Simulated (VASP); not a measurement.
# KCl (Fm-3m) in VASP: notebook, part 2 of 2

VASP 6.6.1.

**3. Single point, PBE**

Input file INCAR:

```
SYSTEM = KCl
PREC = Accurate ; ENCUT = 500
EDIFF = 1E-6 ; ISMEAR = 0
SIGMA = 0.01 ; LREAL = .FALSE.
LASPH = .TRUE. ; NELM = 120
ALGO = Normal ; ISIF = 2
LWAVE = .FALSE. ; LCHARG = .FALSE.
GGA = PE ; NBANDS = 15
GGA_COMPAT = .FALSE.
```

Input file KPOINTS:

```
regular mesh
0
G
  6 6 6
  0 0 0
```

Input file POSCAR:

```
KCl
1.0
    0.0000000000      3.1448483172      3.1448483172
    3.1448483172      0.0000000000      3.1448483172
    3.1448483172      3.1448483172      0.0000000000
K Cl
1 1
Direct
    0.0000000000      0.0000000000      0.0000000000
    0.5000000000      0.5000000000      0.5000000000
```

Potentials or basis: VASP PAW PBE potentials, release 64 (K_sv, Cl).

Command:

```console
cat potpaw_PBE.64/K_sv/POTCAR potpaw_PBE.64/Cl/POTCAR > POTCAR
mpirun -np 1 vasp_std > vasp.out
```

OUTCAR:

```text
SYSTEM = KCl
   PREC = Accurate
   ENCUT = 500
   EDIFF = 1E-6
   ISMEAR = 0
   LREAL = .FALSE.
   LASPH = .TRUE.
   NELM = 120
   ISIF = 2
   GGA = PE

 ion  position               nearest neighbor table
   1  0.000  0.000  0.000-   2 3.14   2 3.14   2 3.14   2 3.14   2 3.14   2 3.14
   2  0.500  0.500  0.500-   1 3.14   1 3.14   1 3.14   1 3.14   1 3.14   1 3.14

  LATTYP: Found a face centered cubic cell.
 ALAT       =     6.2896966344

  Lattice vectors:

 A1 = (   0.0000000000,   3.1448483172,   3.1448483172)
 A2 = (   3.1448483172,   0.0000000000,   3.1448483172)
[... 463 lines left out ...]

  FORCE on cell =-STRESS in cart. coord.  units (eV):
  Direction    XX          YY          ZZ          XY          YZ          ZX
  --------------------------------------------------------------------------------------
  -------------------------------------------------------------------------------------
  Total        0.3126867      0.3126867      0.3126867      0.0000000      0.0000000     -0.0000000
  in kB        8.0536155      8.0536155      8.0536155      0.0000000      0.0000000     -0.0000000
  external PRESSURE =       8.0536155 kB  Pullay stress =       0.0000000 kB

 VOLUME and BASIS-vectors are now :
 -----------------------------------------------------------------------------
  energy-cutoff  :      500.00
  volume of cell :       62.21
      direct lattice vectors                 reciprocal lattice vectors
     0.000000000  3.144848317  3.144848317    -0.158990180  0.158990180  0.158990180
     3.144848317  0.000000000  3.144848317     0.158990180 -0.158990180  0.158990180
     3.144848317  3.144848317  0.000000000     0.158990180  0.158990180 -0.158990180

 POSITION                                       TOTAL-FORCE (eV/Angst)
 -----------------------------------------------------------------------------------
      0.00000      0.00000      0.00000         0.000000     -0.000000     -0.000000
      3.14485      3.14485      3.14485        -0.000000      0.000000      0.000000
 -----------------------------------------------------------------------------------
    total drift:                                0.000000     -0.000000     -0.000000

  FREE ENERGIE OF THE ION-ELECTRON SYSTEM (eV)
  ---------------------------------------------------
  free  energy   TOTEN  =        -6.8031731771 eV

  energy  without entropy=       -6.8031731771  energy(sigma->0) =       -6.80317318
```

stdout:

```text
POSCAR found type information on POSCAR K Cl
 POSCAR found :  2 types and       2 ions
 scaLAPACK will be used
 LDA part: xc-table for (Slater+PW92), standard interpolation
 POSCAR, INCAR and KPOINTS ok, starting setup
 FFT: planning ... GRIDC
 FFT: planning ... GRID_SOFT
 FFT: planning ... GRID
 WAVECAR not read
 entering main loop
```

It took 19 s on 1 thread of AMD EPYC 7R43 (Zen 3), shared host; peak memory 0.14 GiB.

What came out:

| Item | Value |
| --- | --- |
| Free energy | -6.8032 eV |
| Pressure | 0.8 GPa |
| Band gap on the k mesh | 5.19 eV |

Levels at points of the mesh, in eV from the valence-band top:
| k point | band 4 | band 5 | band 6 | band 7 | band 8 | band 9 | band 10 | band 11 | band 12 | band 13 |
| --- | --- | --- | --- | --- | --- | --- | --- | --- | --- | --- |
| (0.00, 0.00, 0.00) | -10.66 | -10.66 | 0.00 | 0.00 | 0.00 | 5.19 | 8.38 | 8.38 | 8.38 | 9.26 |
| (0.50, 0.00, 0.00) | -10.66 | -10.41 | -1.06 | -0.33 | -0.33 | 7.60 | 8.61 | 10.53 | 10.53 | 11.42 |
| (0.50, 0.50, 0.00) | -10.71 | -10.71 | -0.66 | -0.22 | -0.22 | 6.53 | 8.36 | 10.08 | 10.24 | 10.63 |

**4. Single point, PBE**

Input file INCAR:

```
PREC = Accurate
ENCUT = 500
EDIFF = 1E-6
ISMEAR = 0
SIGMA = 0.01
LREAL = F
LASPH = T
NELM = 120
ALGO = Normal
ISIF = 2
LWAVE = F
LCHARG = T
GGA = PE
LELF = T
LVHAR = T
NBANDS = 15
GGA_COMPAT = F
```

Input file KPOINTS:

```
Automatic mesh
0
Gamma
  6 6 6
```

POSCAR is that of step 3.

Command:

```console
cat potpaw_PBE.64/K_sv/POTCAR potpaw_PBE.64/Cl/POTCAR > POTCAR
mpirun -np 1 vasp_std > vasp.out
```

Run time: 20 s. Hardware: 1 thread of AMD EPYC 7R43 (Zen 3), shared host; peak memory 0.14 GiB.

Results (log left out):

| Property | Result |
| --- | --- |
| Free energy | -6.8032 eV |
| Pressure | 0.8 GPa |
| Band gap on the k mesh | 5.19 eV |

Levels at points of the mesh, in eV from the valence-band top:
| k point | band 5 | band 6 | band 7 | band 8 | band 9 | band 10 | band 11 | band 12 |
| --- | --- | --- | --- | --- | --- | --- | --- | --- |
| (0.00, 0.00, 0.00) | -10.66 | 0.00 | 0.00 | 0.00 | 5.19 | 8.38 | 8.38 | 8.38 |
| (0.50, 0.00, 0.00) | -10.41 | -1.06 | -0.33 | -0.33 | 7.60 | 8.61 | 10.53 | 10.53 |
| (0.50, 0.50, 0.00) | -10.71 | -0.66 | -0.22 | -0.22 | 6.53 | 8.36 | 10.08 | 10.24 |

**5. Single point, r2SCAN**

POSCAR is that of step 4.

Input file INCAR.step1:

```
SYSTEM = KCl
ALGO = Normal
EDIFF = 1E-5
ENCUT = 550
GGA = PE
GGA_COMPAT = .False.
ISMEAR = 0
LASPH = .True.
LCHARG = .False.
LREAL = .False.
LWAVE = .True.
NBANDS = 15
NELM = 120
PREC = Accurate
SIGMA = 0.01
```

Input file INCAR.step2:

```
SYSTEM = KCl
ALGO = Normal
EDIFF = 1E-6
ENCUT = 550
GGA_COMPAT = .False.
ISIF = 2
ISMEAR = 0
ISTART = 1
LASPH = .True.
LCHARG = .False.
LMIXTAU = .True.
LREAL = .False.
LWAVE = .False.
METAGGA = R2SCAN
NBANDS = 15
NELM = 120
PREC = Accurate
SIGMA = 0.01
```

Input file KPOINTS:

```
k-points
0
Gamma
  4 4 4
  0 0 0
```

Command:

```console
cat potpaw_PBE.64/K_sv/POTCAR potpaw_PBE.64/Cl/POTCAR > POTCAR
cp INCAR.step1 INCAR
mpirun -np 1 vasp_std > vasp.out
cp INCAR.step2 INCAR
mpirun -np 1 vasp_std > vasp.out
```

Wall time 91 s (1 thread of AMD EPYC 7R43 (Zen 3), shared host); peak memory 0.18 GiB.

Results (log left out):

| Property | Result |
| --- | --- |
| Free energy | -16.5069 eV |
| Pressure | 0.0 GPa |
| Band gap on the k mesh | 5.84 eV |

Levels at points of the mesh, in eV from the valence-band top:
| k point | band 5 | band 6 | band 7 | band 8 | band 9 | band 10 | band 11 | band 12 |
| --- | --- | --- | --- | --- | --- | --- | --- | --- |
| (0.00, 0.00, 0.00) | -10.96 | 0.00 | 0.00 | 0.00 | 5.84 | 9.03 | 9.03 | 9.03 |
| (0.50, 0.00, 0.00) | -10.73 | -1.05 | -0.32 | -0.32 | 8.14 | 9.25 | 11.33 | 11.33 |
| (0.50, 0.50, 0.00) | -11.01 | -0.67 | -0.23 | -0.23 | 7.03 | 9.22 | 10.70 | 11.11 |

Caveat: the k points lie up to 0.43 Å⁻¹ apart; the PAW data sets were made with another functional, which shifts forces and pressure a little.

**6. Single point, r2SCAN**

POSCAR is that of step 5.

Input file INCAR.step1:

```
SYSTEM = KCl
PREC = Accurate ; ENCUT = 550
ISMEAR = 0 ; SIGMA = 0.01
LREAL = .False. ; LASPH = .True.
NELM = 120 ; NBANDS = 15
GGA = PE ; ALGO = Normal
EDIFF = 1E-5 ; LWAVE = .True.
LCHARG = .False. ; GGA_COMPAT = .False.
```

Input file INCAR.step2:

```
SYSTEM = KCl
PREC = Accurate ; ENCUT = 550
EDIFF = 1E-6 ; ISMEAR = 0
SIGMA = 0.01 ; LREAL = .False.
LASPH = .True. ; NELM = 120
ALGO = Normal ; ISIF = 2
LWAVE = .False. ; LCHARG = .False.
METAGGA = R2SCAN ; LMIXTAU = .True.
NBANDS = 15 ; ISTART = 1
GGA_COMPAT = .False.
```

Input file KPOINTS:

```
Automatic mesh
0
Gamma
  6 6 6
  0 0 0
```

Potentials or basis: VASP PAW PBE potentials, release 64 (K_sv, Cl).

Command:

```console
cat potpaw_PBE.64/K_sv/POTCAR potpaw_PBE.64/Cl/POTCAR > POTCAR
cp INCAR.step1 INCAR
mpirun -np 1 vasp_std > vasp.out
cp INCAR.step2 INCAR
mpirun -np 1 vasp_std > vasp.out
```

Run time: 2.4 min. Hardware: 1 thread of AMD EPYC 7R43 (Zen 3), shared host; peak memory 0.18 GiB.

The run converged. Its results:

```
Free energy            : -16.5071 eV
Pressure               : 0.0 GPa
Band gap on the k mesh : 5.84 eV
```

Levels at points of the mesh, in eV from the valence-band top:
| k point | band 6 | band 7 | band 8 | band 9 | band 10 | band 11 |
| --- | --- | --- | --- | --- | --- | --- |
| (0.00, 0.00, 0.00) | 0.00 | 0.00 | 0.00 | 5.84 | 9.03 | 9.03 |
| (0.50, 0.00, 0.00) | -1.05 | -0.32 | -0.32 | 8.14 | 9.25 | 11.33 |
| (0.50, 0.50, 0.00) | -0.67 | -0.23 | -0.23 | 7.03 | 9.22 | 10.70 |

Caveat: the PAW data sets were made with another functional, which shifts forces and pressure a little.

**7. Summary**

| level | k mesh | cutoff (eV) | gap on the mesh (eV) | pressure (GPa) |
| --- | --- | --- | --- | --- |
| PBEsol | 4 × 4 × 4 | 500 | 5.03 | -0.4 |
| PBE | 6 × 6 × 6 | 500 | 5.19 | 0.8 |
| r2SCAN | 4 × 4 × 4 | 550 | 5.84 | 0.0 |
| r2SCAN | 6 × 6 × 6 | 550 | 5.84 | 0.0 |

Alike in all rows: task single point; potentials or basis VASP PAW PBE potentials, release 64 (K_sv, Cl); no spin polarisation; cell as given; smearing gaussian 0.01 eV.

Caveats: some runs use coarse meshes; the PAW data sets were made with another functional, which shifts forces and pressure a little (at least some runs).

Total energies depend on the potentials used, so only differences within one code and one set of settings carry meaning.
